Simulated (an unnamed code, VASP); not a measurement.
## Ni4Pt in VASP and in the unnamed code

The input INCAR:

```
ALGO     = Normal         # electronic algorithm
EDIFF    = 1E-6           # SCF threshold, eV
ENCUT    = 520            # plane-wave cutoff, eV
GGA      = PE             # functional
ISIF     = 2              # what is computed and relaxed
ISMEAR   = 0              # smearing method
ISPIN    = 2              # spin polarisation
LASPH    = True           # aspherical terms in the spheres
LCHARG   = False          # write CHGCAR
LMAXMIX  = 4              # l up to which the mixer works
LORBIT   = 11             # projections on sites
LREAL    = False          # projectors in reciprocal space
LWAVE    = False          # write WAVECAR
MAGMOM   = 2 2 2 2 2 2 2 2 0 0 # initial moments
NBANDS   = 65             # bands
NELM     = 150            # most SCF steps
PREC     = Accurate       # precision mode
SIGMA    = 0.1            # smearing width, eV
```

The input KPOINTS:

```
k-points
0
Gamma
  6 6 1
```

POSCAR

```
Ni4Pt
1.0
    2.5429617800      0.0000000000      0.0000000000
   -1.2714808900      2.2022695000      0.0000000000
    0.0000000000      0.0000000000     20.1035927300
Ni Pt
8 2
Direct
    0.3333333300      0.6666666700      0.9500000000
    0.3333333300      0.6666666700      0.1500000000
    0.3333333300      0.6666666700      0.3500000000
    0.3333333300      0.6666666700      0.5500000000
    0.6666666700      0.3333333300      0.0500000000
    0.6666666700      0.3333333300      0.4500000000
    0.6666666700      0.3333333300      0.6500000000
    0.6666666700      0.3333333300      0.8500000000
    0.3333333300      0.6666666700      0.7500000000
    0.6666666700      0.3333333300      0.2500000000
```

Input for the unnamed code:

```yaml
crystal:
  lattice:
    - [2.54296178, 0.0, 0.0]
    - [-1.27148089, 2.2022695, 0.0]
    - [0.0, 0.0, 20.10359273]
  atoms:
    - { symbol: Ni, position: [0.33333333, 0.66666667, 0.95], spin: 2.0 }
    - { symbol: Ni, position: [0.33333333, 0.66666667, 0.15], spin: 2.0 }
    - { symbol: Ni, position: [0.33333333, 0.66666667, 0.35], spin: 2.0 }
    - { symbol: Ni, position: [0.33333333, 0.66666667, 0.55], spin: 2.0 }
    - { symbol: Ni, position: [0.66666667, 0.33333333, 0.05], spin: 2.0 }
    - { symbol: Ni, position: [0.66666667, 0.33333333, 0.45], spin: 2.0 }
    - { symbol: Ni, position: [0.66666667, 0.33333333, 0.65], spin: 2.0 }
    - { symbol: Ni, position: [0.66666667, 0.33333333, 0.85], spin: 2.0 }
    - { symbol: Pt, position: [0.33333333, 0.66666667, 0.75] }
    - { symbol: Pt, position: [0.66666667, 0.33333333, 0.25] }
basis:
  ecutwfc: 420
kpoints:
  mp_grid: { grid: [6, 6, 1] }
hamiltonian:
  xc: pbe
scf:
  occupations: { method: gaussian, width: 0.1 }
  lower_state_search: "off"
output:
  forces: true
  stress: true
  eigenvalues: true
  populations: true
magnetization:
  spin_polarized: true
```

Alike in both runs: task single point; functional PBE; k mesh 6 × 6 × 1; occupations gaussian, width 0.1 eV; collinear spin.

```csv
,VASP,unnamed code
version,VASP 6.6.1,unnamed code
potentials or method,"VASP PAW PBE potentials, release 64 (Ni, Pt)","scalar-relativistic, plane waves, PAW"
plane-wave cutoff (eV),520,420
valence electrons in the cell,100,180
```

```tsv
	VASP	unnamed code	unnamed code less VASP
gap on the k mesh at the Fermi level (eV)	none	none	-
pressure (GPa)	23.2	23.4	+0.17
traceless stress, the component that is largest in VASP (GPa)	1.12	1.20	+0.085
rms of the force components (eV/Å)	0.725	0.732	+0.0062
net moment per atom (μB)	0.59	0.59	+0.001
size of the moment on the site where the two differ most (μB)	0.66	0.69	+0.030
```

Site moments also hang on the region over which each program counts them. Atom by atom the forces differ by 0.006 eV/Å (rms over components). A gap of «none» marks a metal or a gap that the smearing closes. VASP's potentials hold 100 valence electrons a cell and the unnamed code's 180, so a difference there can come from the potentials and not from the codes.

The k mesh is coarse, so the values compare programs but aren't converged. Spin-orbit coupling is off throughout.

How long it took:

- unnamed code: 6.9 s of wall time on 4 threads of an Arm Neoverse V1, started by `dft run input.yaml --threads 4 --pin off --max-ram 8192MiB --backend cpu --events-out ev --progress --plain --runs-dir out`.

Each run was timed once on a host shared with other jobs, which can slow it. A time includes anything else that the run computed. The unnamed code was a development build.
